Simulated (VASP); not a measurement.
# Sc3B2N (I4/mmm) in VASP: a series of runs, part 2 of 2

VASP 6.6.1.

**3. Single point, PBE**

This run uses another cell than the first one, of 13.71 Å³/atom.

File INCAR:

```
SYSTEM = Sc3B2N
PREC = Accurate ; ENCUT = 600
EDIFF = 1E-6 ; ISMEAR = 0
SIGMA = 0.15 ; LREAL = .False.
LASPH = .True. ; NELM = 120
ALGO = Normal ; ISIF = 2
LWAVE = .False. ; LCHARG = .True.
GGA = PE ; LELF = .True.
LVHAR = .True. ; NBANDS = 31
GGA_COMPAT = .False.
```

File KPOINTS:

```
regular mesh
0
Gamma
  5 5 5
  0 0 0
```

File POSCAR:

```
Sc3B2N
1.0
   -1.7000712118      1.7000712118      7.1133480128
    1.7000712118     -1.7000712118      7.1133480128
    1.7000712118      1.7000712118     -7.1133480128
Sc B N
3 2 1
Direct
    0.6548197796      0.6548197796      0.0000000000
    0.0000000000      0.0000000000      0.0000000000
    0.3451802204      0.3451802204      0.0000000000
    0.8286495185      0.8286495185      0.0000000000
    0.1713504815      0.1713504815      0.0000000000
    0.5000000000      0.5000000000      0.0000000000
```

Potentials or basis: VASP PAW PBE potentials, release 64 (Sc_sv, B, N).

Launch:

```bash
$ cat potpaw_PBE.64/Sc_sv/POTCAR potpaw_PBE.64/B/POTCAR potpaw_PBE.64/N/POTCAR > POTCAR
$ mpirun -np 1 vasp_std > vasp.out
```

OUTCAR:

```text
SYSTEM = Sc3B2N
   PREC = Accurate
   ENCUT = 600
   EDIFF = 1E-6
   ISMEAR = 0
   LREAL = .False.
   LASPH = .True.
   NELM = 120
   ISIF = 2
   GGA = PE

 ion  position               nearest neighbor table
   1  0.655  0.655  0.000-   6 2.20   5 2.42   5 2.42   5 2.42   5 2.42   4 2.47   2 3.26   2 3.26
                             2 3.26   2 3.26
   2  0.000  0.000  0.000-   6 2.40   6 2.40   6 2.40   6 2.40   5 2.44   4 2.44   1 3.26   3 3.26
                             1 3.26   3 3.26   1 3.26   3 3.26   3 3.26   1 3.26
   3  0.345  0.345  0.000-   6 2.20   4 2.42   4 2.42   4 2.42   4 2.42   5 2.47   2 3.26   2 3.26
                             2 3.26   2 3.26
   4  0.829  0.829  0.000-   3 2.42   3 2.42   3 2.42   3 2.42   2 2.44   1 2.47
   5  0.171  0.171  0.000-   1 2.42   1 2.42   1 2.42   1 2.42   2 2.44   3 2.47
   6  0.500  0.500  0.000-   1 2.20   3 2.20   2 2.40   2 2.40   2 2.40   2 2.40

  LATTYP: Found a body centered tetragonal cell.
 ALAT       =     3.4001424236
 C/A-ratio  =     4.1841470895

  Lattice vectors:

 A1 = (  -1.7000712118,   1.7000712118,   7.1133480128)
 A2 = (   1.7000712118,  -1.7000712118,   7.1133480128)
 A3 = (   1.7000712118,   1.7000712118,  -7.1133480128)

Analysis of symmetry for initial positions (statically):
[... 181 lines left out ...]
 k-point     1 :       0.0000    0.0000    0.0000
  band No.  band energies     occupation
      1     -44.3969      2.00000
      2     -43.6263      2.00000
      3     -43.6149      2.00000
      4     -23.0627      2.00000
      5     -22.9733      2.00000
      6     -22.9733      2.00000
[... 601 lines left out ...]
     30       8.3178      0.00000
     31       8.3764      0.00000

------------------------ aborting loop because EDIFF is reached ----------------------------------------

  FORCE on cell =-STRESS in cart. coord.  units (eV):
  Direction    XX          YY          ZZ          XY          YZ          ZX
  --------------------------------------------------------------------------------------
  -------------------------------------------------------------------------------------
  Total        0.1872583      0.1872583     -0.0552250      0.0000000     -0.0000000     -0.0000000
  in kB        3.6482407      3.6482407     -1.0759159      0.0000000     -0.0000000     -0.0000000
  external PRESSURE =       2.0735218 kB  Pullay stress =       0.0000000 kB

 VOLUME and BASIS-vectors are now :
 -----------------------------------------------------------------------------
  energy-cutoff  :      600.00
  volume of cell :       82.24
      direct lattice vectors                 reciprocal lattice vectors
    -1.700071212  1.700071212  7.113348013     0.000000000  0.294105327  0.070290389
     1.700071212 -1.700071212  7.113348013     0.294105327  0.000000000  0.070290389
     1.700071212  1.700071212 -7.113348013     0.294105327  0.294105327  0.000000000

 POSITION                                       TOTAL-FORCE (eV/Angst)
 -----------------------------------------------------------------------------------
      0.00000      0.00000      9.31592        -0.000000     -0.000000      0.024963
      0.00000      0.00000      0.00000         0.000000      0.000000     -0.000000
      0.00000      0.00000      4.91077        -0.000000     -0.000000     -0.024963
      0.00000      0.00000     11.78894         0.000000      0.000000     -0.001832
      0.00000      0.00000      2.43775         0.000000      0.000000      0.001832
      0.00000      0.00000      7.11335         0.000000      0.000000     -0.000000
 -----------------------------------------------------------------------------------
    total drift:                                0.000000     -0.000000     -0.000000

  FREE ENERGIE OF THE ION-ELECTRON SYSTEM (eV)
  ---------------------------------------------------
  free  energy   TOTEN  =       -42.9873992761 eV

  energy  without entropy=      -42.9241752374  energy(sigma->0) =      -42.95578726
```

OSZICAR:

```text
N       E                     dE             d eps       ncg     rms          rms(c)
DAV:   1     0.681050865537E+03    0.68105E+03   -0.21117E+04  1116   0.170E+03
DAV:   2     0.233717949955E+02   -0.65768E+03   -0.64603E+03  1348   0.619E+02
DAV:   3    -0.476401520777E+02   -0.71012E+02   -0.68212E+02  1867   0.208E+02
DAV:   4    -0.515188950308E+02   -0.38787E+01   -0.38298E+01  1816   0.454E+01
DAV:   5    -0.516022244115E+02   -0.83329E-01   -0.83151E-01  1808   0.935E+00    0.196E+01
DAV:   6    -0.435297619268E+02    0.80725E+01   -0.46567E+01  1841   0.450E+01    0.804E+00
DAV:   7    -0.430737814942E+02    0.45598E+00   -0.42008E+00  1880   0.127E+01    0.425E+00
DAV:   8    -0.429973215715E+02    0.76460E-01   -0.62189E-01  1777   0.590E+00    0.164E+00
DAV:   9    -0.429899180590E+02    0.74035E-02   -0.10623E-01  1752   0.275E+00    0.674E-01
DAV:  10    -0.429872936893E+02    0.26244E-02   -0.17055E-02  1776   0.120E+00    0.217E-01
DAV:  11    -0.429875245010E+02   -0.23081E-03   -0.34876E-03  2009   0.484E-01    0.119E-01
DAV:  12    -0.429873921366E+02    0.13236E-03   -0.93373E-04  1736   0.197E-01    0.311E-02
DAV:  13    -0.429874037946E+02   -0.11658E-04   -0.10964E-04  1880   0.879E-02    0.121E-02
DAV:  14    -0.429874000259E+02    0.37686E-05   -0.25249E-05  1712   0.444E-02    0.519E-03
DAV:  15    -0.429873992761E+02    0.74980E-06   -0.45223E-06  1496   0.162E-02
   1 F= -.42987399E+02 E0= -.42955787E+02  d E =-.632240E-01
```

Run time: 6.9 min. Hardware: 1 thread of Intel Xeon (Emerald Rapids), shared host; peak memory 0.47 GiB.

Results:

| Item | Value |
| --- | --- |
| Free energy | -42.9874 eV |
| Pressure | 0.2 GPa |
| Largest force | 0.025 eV/Å |
| Band gap on the k mesh | zero (bands 22 and 23 overlap by 1.75 eV) |

Forces on the atoms (eV/Å):
```
Sc   0.000  0.000  0.025
Sc   0.000  0.000  0.000
Sc   0.000  0.000 -0.025
B    0.000  0.000 -0.002
B    0.000  0.000  0.002
N    0.000  0.000  0.000
```

Stress tensor (GPa, compression positive):
```
 0.36  0.00  0.00
 0.00  0.36  0.00
 0.00  0.00 -0.11
```

Levels at points of the mesh, in eV from the Fermi level:
| k point | band 18 | band 19 | band 20 | band 21 | band 22 | band 23 | band 24 | band 25 | band 26 | band 27 |
| --- | --- | --- | --- | --- | --- | --- | --- | --- | --- | --- |
| (0.00, 0.00, 0.00) | -1.07 | -1.07 | 0.43 | 0.89 | 1.37 | 1.37 | 2.31 | 2.31 | 2.50 | 2.65 |

Caveat: the k points lie up to 0.38 Å⁻¹ apart, too coarse for converged energies and pressures of a metal.

**4. Single point, PBE**

This run uses another cell than the first one, of 17.68 Å³/atom.

File INCAR:

```
SYSTEM = Sc3B2N
  PREC = Accurate
  ENCUT = 600
  EDIFF = 1E-6
  ISMEAR = 0
  SIGMA = 0.15
  LREAL = .FALSE.
  LASPH = .TRUE.
  NELM = 120
  ALGO = Normal
  ISIF = 2
  LWAVE = .FALSE.
  LCHARG = .FALSE.
  GGA = PE
  NBANDS = 31
  GGA_COMPAT = .FALSE.
```

File KPOINTS:

```
regular mesh
0
G
  4 4 4
  0 0 0
```

File POSCAR:

```
Sc3B2N
1.0
   -2.2257520788      2.2257520788      5.3537501713
    2.2257520788     -2.2257520788      5.3537501713
    2.2257520788      2.2257520788     -5.3537501713
Sc B N
3 2 1
Direct
    0.8211640277      0.8211640277      0.0000000000
    0.1788359723      0.1788359723      0.0000000000
    0.5000000000      0.5000000000      0.0000000000
    0.5000000000      0.0000000000      0.5000000000
    0.0000000000      0.5000000000      0.5000000000
    0.0000000000      0.0000000000      0.0000000000
```

Launch:

```bash
$ cat potpaw_PBE.64/Sc_sv/POTCAR potpaw_PBE.64/B/POTCAR potpaw_PBE.64/N/POTCAR > POTCAR
$ mpirun -np 1 vasp_std > vasp.out
```

Wall time 1.7 min (1 thread of Intel Xeon 8481C, shared host); peak memory 0.37 GiB.

It converged, with:

* Free energy: -36.2572 eV
* Pressure: 0.2 GPa
* Largest force: 0.081 eV/Å
* Band gap on the k mesh: zero (bands 22 and 23 overlap by 1.20 eV)

Forces in eV/Å, atoms in the order of the input:
```
Sc   0.000  0.000 -0.081
Sc   0.000  0.000  0.081
Sc   0.000  0.000  0.000
B    0.000  0.000  0.000
B    0.000  0.000  0.000
N    0.000  0.000  0.000
```

Stress tensor (GPa, compression positive):
```
0.02 0.00 0.00
0.00 0.02 0.00
0.00 0.00 0.68
```

Levels at points of the mesh, in eV from the Fermi level:
| k point | band 19 | band 20 | band 21 | band 22 | band 23 | band 24 | band 25 | band 26 |
| --- | --- | --- | --- | --- | --- | --- | --- | --- |
| (0.00, 0.00, 0.00) | -1.93 | -1.80 | -1.09 | 0.58 | 1.22 | 1.22 | 1.67 | 1.67 |
| (0.50, 0.00, 0.00) | -1.72 | -1.68 | -0.71 | -0.17 | 0.19 | 0.39 | 0.65 | 1.11 |
| (0.50, 0.50, 0.00) | -1.65 | -1.06 | -0.98 | -0.65 | -0.28 | 0.00 | 0.14 | 0.67 |
| (0.50, 0.50, 0.50) | -2.74 | 0.29 | 0.38 | 0.60 | 0.92 | 0.92 | 1.00 | 1.01 |

Caveat: the k points lie up to 0.38 Å⁻¹ apart, too coarse for converged energies and pressures of a metal.

**5. The runs side by side**

```tsv
cell	k mesh	gap on the mesh (eV)	pressure (GPa)	largest force (eV/Å)
a = 5.753 Å, angles 131.4, 131.4, 71.2°, 6 atoms, atomic positions A	4 × 4 × 4	none	0.4	-
a = 7.509 Å, angles 153.8, 153.8, 37.3°, 6 atoms, atomic positions B	5 × 5 × 5	none	0.2	0.02
a = 6.211 Å, angles 138.0, 138.0, 60.9°, 6 atoms, atomic positions C	4 × 4 × 4	none	0.2	0.08
```

Alike in all rows: task single point; level PBE; potentials or basis VASP PAW PBE potentials, release 64 (Sc_sv, B, N); no spin polarisation; cutoff (eV) 600; smearing gaussian 0.15 eV.

Caveats: all runs use coarse meshes.

Absolute energies hang on the potentials; compare differences alone.
